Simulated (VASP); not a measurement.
# AlCo (Pm-3m) in VASP: further runs, part 2 of 2

VASP 6.6.1. The steps go on from the part before.

**4. Elastic constants, PBEsol**

This run uses another cell than the first one, of 11.25 Å³/atom.

The input, INCAR:

```
ALGO     = Normal         # electronic algorithm
EDIFF    = 1E-8           # SCF threshold, eV
ENCUT    = 600            # plane-wave cutoff, eV
GGA      = PS             # functional
IBRION   = 6              # ionic algorithm
ISIF     = 3              # what is computed and relaxed
ISMEAR   = -1             # smearing method
LASPH    = True           # aspherical terms in the spheres
LCHARG   = False          # write CHGCAR
LREAL    = False          # projectors in reciprocal space
LWAVE    = False          # write WAVECAR
NELM     = 100            # most SCF steps
NFREE    = 2            
NSW      = 1              # ionic steps
POTIM    = 0.015          # step
PREC     = Accurate       # precision mode
SIGMA    = 0.1            # smearing width, eV
```

The input, KPOINTS:

```
k-points
0
Gamma
  16 16 16
```

The input, POSCAR:

```
AlCo
1.0
    2.8234231446      0.0000000000      0.0000000000
    0.0000000000      2.8234231446      0.0000000000
    0.0000000000      0.0000000000      2.8234231446
Al Co
1 1
Direct
    0.0000000000      0.0000000000      0.0000000000
    0.5000000000      0.5000000000      0.5000000000
```

Potentials or basis: VASP PAW PBE potentials, release 64 (Al, Co).

Run with:

```sh
> cat potpaw_PBE.64/Al/POTCAR potpaw_PBE.64/Co/POTCAR > POTCAR
> mpirun -np 1 vasp_std > vasp.out
```

OUTCAR:

```text
EDIFF = 1E-8
   ENCUT = 600
   GGA = PS
   IBRION = 6
   ISIF = 3
   ISMEAR = -1
   LASPH = True
   LREAL = False
   NELM = 100
   NFREE = 2
   NSW = 1
   POTIM = 0.015
   PREC = Accurate

 ion  position               nearest neighbor table
   1  0.000  0.000  0.000-   2 2.45   2 2.45   2 2.45   2 2.45   2 2.45   2 2.45   2 2.45   2 2.45

   2  0.500  0.500  0.500-   1 2.45   1 2.45   1 2.45   1 2.45   1 2.45   1 2.45   1 2.45   1 2.45

  LATTYP: Found a simple cubic cell.
 ALAT       =     2.8234231446

  Lattice vectors:

 A1 = (   2.8234231446,   0.0000000000,   0.0000000000)
 A2 = (   0.0000000000,   2.8234231446,   0.0000000000)
 A3 = (   0.0000000000,   0.0000000000,   2.8234231446)

Analysis of symmetry for initial positions (statically):
=====================================================================
 Subroutine PRICEL returns:
 Original cell was already a primitive cell.

 Routine SETGRP: Setting up the symmetry group for a
 simple cubic supercell.

 Subroutine GETGRP returns: Found 48 space group operations
 (whereof 48 operations were pure point group operations)
 out of a pool of 48 trial point group operations.

The static configuration has the point symmetry O_h .

Analysis of symmetry for dynamics (positions and initial velocities):
=====================================================================
 Subroutine PRICEL returns:
 Original cell was already a primitive cell.

 Routine SETGRP: Setting up the symmetry group for a
 simple cubic supercell.

 Subroutine GETGRP returns: Found 48 space group operations
 (whereof 48 operations were pure point group operations)
 out of a pool of 48 trial point group operations.

The dynamic configuration has the point symmetry O_h .

 Subroutine INISYM returns: Found 48 space group operations
 (whereof 48 operations are pure point group operations),
 and found     1 'primitive' translations

----------------------------------------------------------------------------------------

                                     Primitive cell

  volume of cell :      22.5075

  direct lattice vectors                    reciprocal lattice vectors
     2.823423145  0.000000000  0.000000000     0.354179997  0.000000000  0.000000000
     0.000000000  2.823423145  0.000000000     0.000000000  0.354179997  0.000000000
     0.000000000  0.000000000  2.823423145     0.000000000  0.000000000  0.354179997

  length of vectors
     2.823423145  2.823423145  2.823423145     0.354179997  0.354179997  0.354179997

  position of ions in fractional coordinates (direct lattice)
     0.000000000  0.000000000  0.000000000
     0.500000000  0.500000000  0.500000000

  ion indices of the primitive-cell ions
[... 305 lines left out ...]

 number of electron      11.9999997 magnetization

 Free energy of the ion-electron system (eV)
  ---------------------------------------------------
  ext. energy  EPLUGINS =         0.00000000
  ---------------------------------------------------
  free energy    TOTEN  =       -13.09417276 eV

  energy without entropy =      -13.06591662  energy(sigma->0) =      -13.08004469

 E-fermi :  10.7769     XC(G=0): -12.5223

 val. band max:       10.7585690446   @ k =   0.5000   0.3750   0.0000
 cond. band min:      10.7818189397   @ k =   0.3750   0.4375   0.3750
 fundamental gap:      0.0232498951
 Fermi energy:        10.7768666408

 k-point     1 :       0.0000    0.0000    0.0000
  band No.  band energies     occupation
      1      -0.4330      2.00000
      2       7.7153      2.00000
      3       7.7156      2.00000
      4       9.9759      1.99934
      5       9.9762      1.99933
      6       9.9762      1.99933
      7      16.9314      0.00000
      8      16.9315      0.00000
      9      16.9315      0.00000
     10      19.6968      0.00000
[... 287 lines left out ...]
 k-point    24 :       0.5000    0.1250    0.0000
  band No.  band energies     occupation
      1       4.1280      2.00000
      2       4.3490      2.00000
      3       8.3999      2.00000
      4       8.9538      2.00000
      5       9.0950      2.00000
      6       9.9599      1.99943
      7      10.9938      0.20514
      8      18.3113      0.00000
      9      19.5400      0.00000
     10      22.0573      0.00000

 [... further k-points ...]

------------------------ aborting loop because EDIFF is reached ----------------------------------------

  FORCE on cell =-STRESS in cart. coord.  units (eV):
  Direction    XX          YY          ZZ          XY          YZ          ZX
  --------------------------------------------------------------------------------------
  -------------------------------------------------------------------------------------
  Total        0.0096523      0.0117383      0.0117383      0.0000000      0.0000000     -0.0000000
  in kB        0.6870875      0.8355781      0.8355781      0.0000000      0.0000000     -0.0000000
  external PRESSURE =       0.7860812 kB  Pullay stress =       0.0000000 kB
[... 17 lines left out ...]
  FREE ENERGIE OF THE ION-ELECTRON SYSTEM (eV)
  ---------------------------------------------------
  free  energy   TOTEN  =       -13.0941727564 eV

  energy  without entropy=      -13.0659166182  energy(sigma->0) =      -13.08004469

 INTERNAL STRAIN TENSORS FROM STRAINED CELLS
 ============================================

 INTERNAL STRAIN TENSOR FOR ION    1 for displacements in x,y,z  (eV/Angst):
          X           Y           Z          XY          YZ          ZX
  --------------------------------------------------------------------------------
  x     0.00000     0.00000     0.00000     0.00000     0.00000     0.00000
  y     0.00000     0.00000     0.00000     0.00000     0.00000     0.00000
  z     0.00000     0.00000     0.00000     0.00000     0.00000     0.00000

 INTERNAL STRAIN TENSORS FROM DISPLACED ATOMS
 ============================================

 INTERNAL STRAIN TENSOR FOR ION    1 for displacements in x,y,z  (eV/Angst):
          X           Y           Z          XY          YZ          ZX
  --------------------------------------------------------------------------------
  x     0.00000     0.00000     0.00000     0.00000     0.00000     0.00000
  y     0.00000     0.00000     0.00000     0.00000     0.00000     0.00000
  z     0.00000     0.00000     0.00000     0.00000     0.00000     0.00000

 INTERNAL STRAIN TENSOR FOR ION    2 for displacements in x,y,z  (eV/Angst):
          X           Y           Z          XY          YZ          ZX
  --------------------------------------------------------------------------------
  x     0.00000     0.00000     0.00000     0.00000     0.00000     0.00000
  y     0.00000     0.00000     0.00000     0.00000     0.00000     0.00000
  z     0.00000     0.00000     0.00000     0.00000     0.00000     0.00000

 Eigenvectors and eigenvalues of the dynamical matrix
 ----------------------------------------------------

   1 f  =   10.210400 THz    64.153834 2PiTHz  340.582280 cm-1    42.226802 meV
             X         Y         Z           dx          dy          dz
      0.000000  0.000000  0.000000     0.176831    0.809130    0.000000
      1.411712  1.411712  1.411712    -0.119647   -0.547471   -0.000000
[... 21 lines left out ...]
   6 f/i=    0.000071 THz     0.000446 2PiTHz    0.002368 cm-1     0.000294 meV
             X         Y         Z           dx          dy          dz
      0.000000  0.000000  0.000000     0.558779    0.026331   -0.033355
      1.411712  1.411712  1.411712     0.825842    0.038916   -0.049297

--------------------------------------------------------------------------------------------------------

 ELASTIC MODULI CONTR FROM IONIC RELAXATION (kBar)
 Direction    XX          YY          ZZ          XY          YZ          ZX
 --------------------------------------------------------------------------------
 XX           0.0000      0.0000      0.0000      0.0000      0.0000      0.0000
 YY           0.0000      0.0000      0.0000      0.0000      0.0000      0.0000
 ZZ           0.0000      0.0000      0.0000      0.0000      0.0000      0.0000
 XY           0.0000      0.0000      0.0000      0.0000      0.0000      0.0000
 YZ           0.0000      0.0000      0.0000      0.0000      0.0000      0.0000
 ZX           0.0000      0.0000      0.0000      0.0000      0.0000      0.0000
 --------------------------------------------------------------------------------

 TOTAL ELASTIC MODULI (kBar)
 Direction    XX          YY          ZZ          XY          YZ          ZX
 --------------------------------------------------------------------------------
 XX        3041.2513   1375.0878   1375.0878      0.0000      0.0000      0.0000
 YY        1375.0878   3041.2513   1375.0878     -0.0000      0.0000      0.0000
 ZZ        1375.0878   1375.0878   3041.2513      0.0000      0.0000     -0.0000
 XY           0.0000     -0.0000      0.0000   1517.0831      0.0000      0.0000
 YZ           0.0000      0.0000      0.0000      0.0000   1517.0831      0.0000
 ZX           0.0000      0.0000     -0.0000      0.0000      0.0000   1517.0831
 --------------------------------------------------------------------------------
```

Wall time 16 min (1 thread of Intel Xeon Platinum 8488C (Sapphire Rapids), shared host); peak memory 0.7 GiB.

What came out:

* Elastic constants C11, C12, C44: 304, 138, 152 GPa
* Voigt bulk modulus: 193 GPa
* Highest phonon frequency at Γ: 341 cm⁻¹

Phonon frequencies in cm⁻¹ (negative: imaginary):
| q point | frequencies |
| --- | --- |
| (0.000, 0.000, 0.000) | 0 0 0 341 341 341 |

Elastic tensor in Voigt notation (GPa, in the Cartesian axes of the cell as first typed):
```
304 138 138   0   0   0
138 304 138   0   0   0
138 138 304   0   0   0
  0   0   0 152   0   0
  0   0   0   0 152   0
  0   0   0   0   0 152
```

Clamped-ion elastic tensor (GPa):
```
304 138 138   0   0   0
138 304 138   0   0   0
138 138 304   0   0   0
  0   0   0 152   0   0
  0   0   0   0 152   0
  0   0   0   0   0 152
```

Caveat: the PAW data sets were made with another functional, which shifts forces and pressure a little; the run has no spin polarisation.
